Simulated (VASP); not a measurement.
# Ba6Sc3O8F3 (a cell with a defect) in VASP: single point with PBEsol

Aim: the single point of Ba6Sc3O8F3 (a cell with a defect) with PBEsol.

All numbers are computed with VASP 6.6.1; they aren't measurements. Logs are shortened: lines on timing, memory, paths and dates and some standing lists are left out, and cuts for length are marked.

## (1) The cell of the first run

The cell holds a defect, 20 atoms: a = 5.825 Å, b = 7.300 Å, c = 9.211 Å, α = 82.75°, β = 71.57°, γ = 66.48°.

## (2) Single point, PBEsol

INCAR reads:

```
ALGO = Normal
EDIFF = 1E-7
ENCUT = 520
GGA = PS
ISIF = 2
ISMEAR = 0
KPAR = 2
LASPH = True
LCHARG = False
LREAL = Auto
LWAVE = False
NBANDS = 97
NELM = 60
PREC = Accurate
SIGMA = 0.05
```

KPOINTS reads:

```
k-points
0
Gamma
  4 4 4
```

POSCAR reads:

```
Ba6Sc3O8F3
1.0
   -4.1191435447     -4.1191435447      0.0000000000
   -2.0595717723     -2.0595717723      6.6936673925
   -8.2382870894      4.1191435447      0.0000000000
Ba Sc O F
6 3 8 3
Direct
    0.0176743062      0.2750333848      0.6702043690
    0.7052630892      0.2778369302      0.3339944299
    0.3677172163      0.2732778450      0.0019657808
    0.2990429410      0.7232370114      0.6699556117
    0.9962415405      0.7081585806      0.3160487900
    0.6301180462      0.7238189046      0.0126319139
    0.6672662611      0.9836149026      0.6576544300
    0.3482503759      0.9741253363      0.3335936994
    0.0111941748      0.9795887091      1.0028037678
    0.7524665735     -0.2771646530      0.6025415979
    0.1759216133      0.0080728541      0.1645800863
    0.8211662843      0.0143205502      0.8356657064
    0.3089927611      0.0238966161      0.8289469149
    1.0002192305      0.0237784447      0.5027001311
    0.6684982444      0.0097109695      0.1751241875
    0.4957571131      0.6761330874      0.3245816318
    0.1572690185      0.6790320961      0.0036903302
    0.4858098032      0.3372079710      0.6737318822
    0.1841860024      0.3209361736      0.3346476401
    0.8293096761      0.3373222581      1.0132703448
```

Potentials or basis: VASP PAW PBE potentials, release 64 (Ba_sv, Sc_sv, O, F).

Launch:

```sh
$ cat potpaw_PBE.64/Ba_sv/POTCAR potpaw_PBE.64/Sc_sv/POTCAR potpaw_PBE.64/O/POTCAR potpaw_PBE.64/F/POTCAR > POTCAR
$ mpirun -np 2 vasp_std > vasp.out
```

OUTCAR:

```text
EDIFF = 1E-7
   ENCUT = 520
   GGA = PS
   ISIF = 2
   ISMEAR = 0
   LASPH = True
   LREAL = Auto
   NELM = 60
   PREC = Accurate

 ion  position               nearest neighbor table
   1  0.018  0.275  0.670-  14 2.59  13 2.61  12 2.68  18 2.94  18 2.95  19 2.95  20 3.03  10 3.09
                             7 3.50   9 3.52   7 3.52   8 3.57   4 3.69   3 4.05   2 4.05   4 4.16
   2  0.705  0.278  0.334-  16 2.67  14 2.69  15 2.70  11 2.76  20 2.83  19 2.92  19 2.93  18 3.00
                             7 3.45   8 3.51   9 3.52   8 3.60   5 3.82   1 4.05   3 4.09   5 4.09
   3  0.368  0.273  0.002-  12 2.66  11 2.68  17 2.72  13 2.75  15 2.76  18 2.90  19 2.92  20 2.94
                            20 2.95   9 3.50   8 3.52   9 3.53   7 3.58   6 3.68   5 4.00   1 4.05
   4  0.299  0.723  0.670-  10 2.51  18 2.58  13 2.82  12 2.83  14 2.83  17 2.93  16 3.03   7 3.36
                             9 3.38   8 3.39   7 3.43   1 3.69   1 4.16   6 4.17   3 4.18   2 4.19
   5  0.996  0.708  0.316-  10 2.56  19 2.60  17 2.74  15 2.77  11 2.82  16 2.85  16 2.99  14 3.05
                             9 3.29   8 3.39   8 3.45   7 3.51   2 3.82   6 3.90   6 3.98   3 4.00
   6  0.630  0.724  0.013-  20 2.59  11 2.70  16 2.74  15 2.83  12 2.87  17 2.93  17 2.93  13 2.99
                             8 3.27   9 3.36   9 3.40   7 3.56   3 3.68   5 3.90   5 3.98   2 4.10
   7  0.667  0.984  0.658-  10 1.86  13 2.12  14 2.12  12 2.17  18 2.37   4 3.36   4 3.43   2 3.45
                             1 3.50   5 3.51   1 3.52   6 3.56   3 3.58
   8  0.348  0.974  0.334-  16 2.00  11 2.05  14 2.06  15 2.06  19 2.32   6 3.27   4 3.39   5 3.39
                             5 3.45   2 3.51   3 3.52   1 3.57   2 3.60
   9  0.011  0.980  0.003-  17 2.01  13 2.06  15 2.07  11 2.08  12 2.10  20 2.40   5 3.29   6 3.36
                             4 3.38   6 3.40   3 3.50   1 3.52   2 3.52   3 3.53
  10  0.752  0.723  0.603-   7 1.86   4 2.51   5 2.56   1 3.09
  11  0.176  0.008  0.165-   8 2.05   9 2.08   3 2.68   6 2.70   2 2.76   5 2.82
  12  0.821  0.014  0.836-   9 2.10   7 2.17   3 2.66   1 2.68   4 2.83   6 2.87
  13  0.309  0.024  0.829-   9 2.06   7 2.12   1 2.61   3 2.75   4 2.82   6 2.99
  14  0.000  0.024  0.503-   8 2.06   7 2.12   1 2.59   2 2.69   4 2.83   5 3.05
  15  0.668  0.010  0.175-   8 2.06   9 2.07   2 2.70   3 2.76   5 2.77   6 2.83
  16  0.496  0.676  0.325-   8 2.00   2 2.67   6 2.74   5 2.85   5 2.99   4 3.03
  17  0.157  0.679  0.004-   9 2.01   3 2.72   5 2.74   6 2.93   6 2.93   4 2.93
  18  0.486  0.337  0.674-   7 2.37   4 2.58   3 2.90   1 2.94   1 2.95   2 3.00
  19  0.184  0.321  0.335-   8 2.32   5 2.60   2 2.92   3 2.92   2 2.93   1 2.95
  20  0.829  0.337  0.013-   9 2.40   6 2.59   2 2.83   3 2.94   3 2.95   1 3.03

  LATTYP: Found a face centered orthorhombic cell.
 ALAT       =     5.8253486663
 B/A-ratio  =     2.2981173406
 C/A-ratio  =     3.0000000000

  Lattice vectors:

 A1 = (  -6.1787153170,   6.1787153171,   6.6936673925)
 A2 = (  -8.2382870894,   4.1191435447,   0.0000000000)
 A3 = (  -2.0595717723,  -2.0595717723,   6.6936673925)

Analysis of symmetry for initial positions (statically):
=====================================================================
 Subroutine PRICEL returns:
 Original cell was already a primitive cell.

 Routine SETGRP: Setting up the symmetry group for a
 face centered orthorhombic supercell.

 Subroutine GETGRP returns: Found  1 space group operations
 (whereof  1 operations were pure point group operations)
 out of a pool of  8 trial point group operations.

The static configuration has the point symmetry C_1 .

Analysis of symmetry for dynamics (positions and initial velocities):
=====================================================================
 Subroutine PRICEL returns:
 Original cell was already a primitive cell.

 Routine SETGRP: Setting up the symmetry group for a
 face centered orthorhombic supercell.

 Subroutine GETGRP returns: Found  1 space group operations
 (whereof  1 operations were pure point group operations)
 out of a pool of  8 trial point group operations.

The dynamic configuration has the point symmetry C_1 .

 Subroutine INISYM returns: Found  1 space group operations
 (whereof  1 operations are pure point group operations),
 and found     1 'primitive' translations

----------------------------------------------------------------------------------------

                                     Primitive cell

  volume of cell :     340.7213

  direct lattice vectors                    reciprocal lattice vectors
    -4.119143545 -4.119143545  0.000000000    -0.080922971 -0.161845942 -0.074697467
    -2.059571772 -2.059571772  6.693667393     0.000000000  0.000000000  0.149394934
    -8.238287089  4.119143545  0.000000000    -0.080922971  0.080922971  0.000000000

  length of vectors
     5.825348666  7.299921570  9.210684975     0.195760945  0.149394934  0.114442363

  position of ions in fractional coordinates (direct lattice)
     0.017674306  0.275033385  0.670204369
     0.705263089  0.277836930  0.333994430
     0.367717216  0.273277845  0.001965781
     0.299042941  0.723237011  0.669955612
     0.996241541  0.708158581  0.316048790
     0.630118046  0.723818905  0.012631914
[... 12 lines left out ...]
     0.184186002  0.320936174  0.334647640
     0.829309676  0.337322258  0.013270345

  ion indices of the primitive-cell ions
   primitive index   ion index
                 1           1
                 2           2
                 3           3
                 4           4
                 5           5
                 6           6
[... 12 lines left out ...]
                19          19
                20          20

----------------------------------------------------------------------------------------

 KPOINTS: k-points

Automatic generation of k-mesh.
 Grid dimensions read from file:
 generate k-points for:    4    4    4

 Generating k-lattice:

  Cartesian coordinates                     Fractional coordinates (reciprocal lattice)
    -0.020230743 -0.040461485 -0.018674367     0.250000000 -0.000000000  0.000000000
     0.000000000  0.000000000  0.037348734     0.000000000  0.250000000  0.000000000
    -0.020230743  0.020230743  0.000000000     0.000000000  0.000000000  0.250000000

  Length of vectors
     0.048940236  0.037348734  0.028610591

  Shift w.r.t. Gamma in fractional coordinates (k-lattice)
     0.000000000  0.000000000  0.000000000

 Subroutine IBZKPT returns following result:
 ===========================================

 Found     36 irreducible k-points:

 Following reciprocal coordinates:
            Coordinates               Weight
  0.000000  0.000000  0.000000      1.000000
  0.250000 -0.000000  0.000000      2.000000
  0.250000  0.250000  0.250000      2.000000
 -0.250000 -0.250000  0.000000      2.000000
 -0.250000  0.000000 -0.250000      2.000000
  0.500000 -0.000000  0.000000      1.000000
[... 16 lines left out ...]
  0.250000  0.250000 -0.250000      2.000000
  0.250000 -0.000000  0.500000      2.000000
 [... further k-points ...]
   k-points           NKPTS =     36   k-points in BZ     NKDIM =     36   number of bands    NBANDS=     97
   number of dos      NEDOS =    301   number of ions     NIONS =     20
   total plane-waves  NPLWV = 181440
   dimension x,y,z NGX =    48 NGY =   54 NGZ =   70
   dimension x,y,z NGXF=    96 NGYF=  108 NGZF=  140
   ions per type =               6   3   8   3
   NGX,Y,Z   is equivalent  to a cutoff of  13.70, 12.30, 12.63 a.u.
   NGXF,Y,Z  is equivalent  to a cutoff of  27.40, 24.60, 25.27 a.u.
 SYSTEM =  unknown system
   PREC   = accura    normal or accurate (medium, high low for compatibility)
   ISTART =      0    job   : 0-new  1-cont  2-samecut
   ICHARG =      2    charge: 1-file 2-atom 10-const
   ISPIN  =      1    spin polarized calculation?
   LNONCOLLINEAR =      F non collinear calculations
   LSORBIT =      F    spin-orbit coupling
   LASPH  =      T    aspherical Exc in radial PAW
   ENCUT  =  520.0 eV  38.22 Ry    6.18 a.u.  10.83 13.57 17.13*2*pi/ulx,y,z
   NELM   =     60;   NELMIN=  2; NELMDL= -5     # of ELM steps
   EDIFF  = 0.1E-06   stopping-criterion for ELM
   LREAL  =      T    real-space projection
   EDIFFG = 0.1E-05   stopping-criterion for IOM
   NSW    =      0    number of steps for IOM
   IBRION =     -1    ionic relax: 0-MD 1-quasi-New 2-CG
   NFREE  =      0    steps in history (QN), initial steepest desc. (CG)
   ISIF   =      2    stress and relaxation
   ISYM   =      2    0-nonsym 1-usesym 2-fastsym
   POTIM  = 0.5000    time-step for ionic-motion
   TEBEG  =    0.0;   TEEND  =   0.0 temperature during run
   PSTRESS=    0.0 pullay stress
   NELECT =     162.0000    total number of electrons
   NUPDOWN=      -1.0000    fix difference up-down
   EMIN   =  10.00;   EMAX   =-10.00  energy-range for DOS
   EFERMI =   0.00;   METHOD = LEGACY
   ISMEAR =     0;   SIGMA  =   0.05  broadening in eV -4-tet -1-fermi 0-gaus
   EFERMI_NEDOS =   21; number of points for ismear=-14 and -15
   IALGO  =     38    algorithm
   IMIX   =      4    mixing-type and parameters
     AMIX     =   0.40;   BMIX     =  1.00
     AMIX_MAG =   1.60;   BMIX_MAG =  1.00
  volume/ion in A,a.u.               =      17.04       114.97
  Fermi-wavevector in a.u.,A,eV,Ry     =   1.277753  2.414602 22.213573  1.632652
  Thomas-Fermi vector in A             =   2.410334
   LORBIT       =      0    0 simple, 1 ext, 2 COOP (PROOUT), +10 PAW based schemes
   GGA     = PS    functional components
   LHFCALC =     F    Hartree Fock is set to
   AEXX    =    0.0000 exact exchange contribution
   IVDW    =     0    specifies the selected vdW correction
   LEPSILON=     F    determine dielectric tensor
   LRPA    =     F    only Hartree local field effects (RPA)
 non-spin polarized calculation
 Gauss-broadening in eV      SIGMA  =   0.05
  energy-cutoff  :      520.00
  volume of cell :      340.72
 maximum number of plane-waves:      9204
 NGX is ok and might be reduce to    48

 number of electron     161.9999999 magnetization

 Free energy of the ion-electron system (eV)
  ---------------------------------------------------
  ext. energy  EPLUGINS =         0.00000000
  ---------------------------------------------------
  free energy    TOTEN  =      -141.97474417 eV

  energy without entropy =     -141.97474417  energy(sigma->0) =     -141.97474417

 E-fermi :   5.3053     XC(G=0): -10.2979

 val. band max:        5.0354396738   @ k =   0.5000  -0.0000   0.5000
 cond. band min:       5.6562913287   @ k =   0.0000   0.2500   0.0000
 fundamental gap:      0.6208516550
 Fermi energy:         5.3053177439

 k-point     1 :       0.0000    0.0000    0.0000
  band No.  band energies     occupation
      1     -44.6553      2.00000
      2     -44.6146      2.00000
      3     -44.3528      2.00000
      4     -23.7585      2.00000
      5     -23.6965      2.00000
      6     -23.6515      2.00000
[... 85 lines left out ...]
     92       7.1725      0.00000
     93       7.3257      0.00000

 k-point     2 :       0.2500   -0.0000    0.0000
  band No.  band energies     occupation
      1     -44.6553      2.00000
      2     -44.6146      2.00000
      3     -44.3528      2.00000
      4     -23.7926      2.00000
      5     -23.6795      2.00000
      6     -23.6632      2.00000
[... 2101 lines left out ...]
     92       7.2894      0.00000
     93       7.4167      0.00000

 k-point    24 :       0.2500   -0.0000    0.5000
  band No.  band energies     occupation
      1     -44.6553      2.00000
      2     -44.6146      2.00000
      3     -44.3528      2.00000
      4     -23.7944      2.00000
      5     -23.6792      2.00000
      6     -23.6610      2.00000
[... 85 lines left out ...]
     92       7.3504      0.00000
     93       7.4443      0.00000

 [... further k-points ...]

 [bands above 93 left out]

------------------------ aborting loop because EDIFF is reached ----------------------------------------

  FORCE on cell =-STRESS in cart. coord.  units (eV):
  Direction    XX          YY          ZZ          XY          YZ          ZX
  --------------------------------------------------------------------------------------
  -------------------------------------------------------------------------------------
  Total        4.2975377      4.8028473      8.6009335     -0.3095598     -0.3546042      0.9311503
  in kB       20.2083585     22.5844814     40.4442640     -1.4556463     -1.6674594      4.3785584
  external PRESSURE =      27.7457013 kB  Pullay stress =       0.0000000 kB

 VOLUME and BASIS-vectors are now :
 -----------------------------------------------------------------------------
  energy-cutoff  :      520.00
  volume of cell :      340.72
      direct lattice vectors                 reciprocal lattice vectors
    -4.119143545 -4.119143545  0.000000000    -0.080922971 -0.161845942 -0.074697467
    -2.059571772 -2.059571772  6.693667393     0.000000000  0.000000000  0.149394934
    -8.238287089  4.119143545  0.000000000    -0.080922971  0.080922971  0.000000000

 POSITION                                       TOTAL-FORCE (eV/Angst)
 -----------------------------------------------------------------------------------
     -6.16059      2.12141      1.84098         0.079470     -0.064339      0.448909
     -6.22885     -2.10153      1.85975         0.038072     -0.015797      0.066431
     -2.09371     -2.06942      1.82923         0.183401     -0.095112      0.077183
     -8.24065      0.03828      4.84111         0.228620      0.202945      0.220473
     -8.16587     -4.26032      4.74018        -0.167002      0.271531      0.269775
     -4.19037     -4.03427      4.84500         0.108746     -0.364647      0.108018
[... 12 lines left out ...]
     -4.17660     -0.04122      2.14824         0.075837     -0.043045      0.031811
     -4.22011     -4.05612      2.25792         0.104737     -0.035896     -0.189840
 -----------------------------------------------------------------------------------
    total drift:                               -0.006924     -0.011065      0.010156

  FREE ENERGIE OF THE ION-ELECTRON SYSTEM (eV)
  ---------------------------------------------------
  free  energy   TOTEN  =      -141.9747441653 eV

  energy  without entropy=     -141.9747441653  energy(sigma->0) =     -141.97474417
```

Wall time 14 min (2 MPI ranks of Intel Xeon 6975P-C (Granite Rapids), shared host); peak memory 0.9 GiB.

What came out:

| Property | Result |
| --- | --- |
| Free energy | -141.9747 eV |
| Pressure | 2.8 GPa |
| Largest force | 2.157 eV/Å |
| Band gap on the k mesh | 0.62 eV |

Forces in eV/Å, atoms in the order of the input:
```
Ba   0.079 -0.064  0.449
Ba   0.038 -0.016  0.066
Ba   0.183 -0.095  0.077
Ba   0.229  0.203  0.220
Ba  -0.167  0.272  0.270
Ba   0.109 -0.365  0.108
Sc  -0.799  0.125  1.297
Sc  -0.070  0.060  0.197
Sc   0.511 -0.100 -0.048
O   -0.833  0.082 -1.988
O    0.082  0.046  0.218
O    0.203  0.256 -0.170
O   -0.241 -0.417 -0.266
O    0.300  0.309 -0.189
O    0.068  0.008  0.125
O   -0.097  0.085  0.033
O    0.116 -0.220 -0.131
F    0.109 -0.089 -0.109
F    0.076 -0.043  0.032
F    0.105 -0.036 -0.190
```

Levels at points of the mesh, in eV from the valence-band top:
| k point | band 79 | band 80 | band 81 | band 82 | band 83 | band 84 |
| --- | --- | --- | --- | --- | --- | --- |
| (0.00, 0.00, 0.00) | -3.60 | -3.38 | -0.60 | 0.71 | 0.92 | 1.04 |
| (0.50, 0.00, 0.00) | -3.71 | -3.53 | -0.02 | 0.73 | 1.27 | 1.58 |
| (0.50, 0.50, 0.50) | -3.73 | -3.62 | -0.02 | 0.91 | 1.10 | 1.42 |
| (0.50, 0.50, 0.00) | -3.74 | -3.52 | -0.05 | 0.94 | 1.15 | 1.43 |
| (0.50, 0.00, 0.50) | -3.74 | -3.63 | 0.00 | 0.69 | 1.33 | 1.47 |
| (0.00, 0.50, 0.00) | -3.52 | -3.31 | -0.43 | 0.70 | 0.86 | 1.04 |
| (0.00, 0.00, 0.50) | -3.49 | -3.35 | -0.44 | 0.77 | 0.94 | 1.00 |
| (0.00, 0.50, 0.50) | -3.49 | -3.33 | -0.31 | 0.74 | 0.93 | 1.24 |

Caveat: the PAW data sets were made with another functional, which shifts forces and pressure a little; spin-orbit coupling is left out, which moves the levels of the heavy elements.
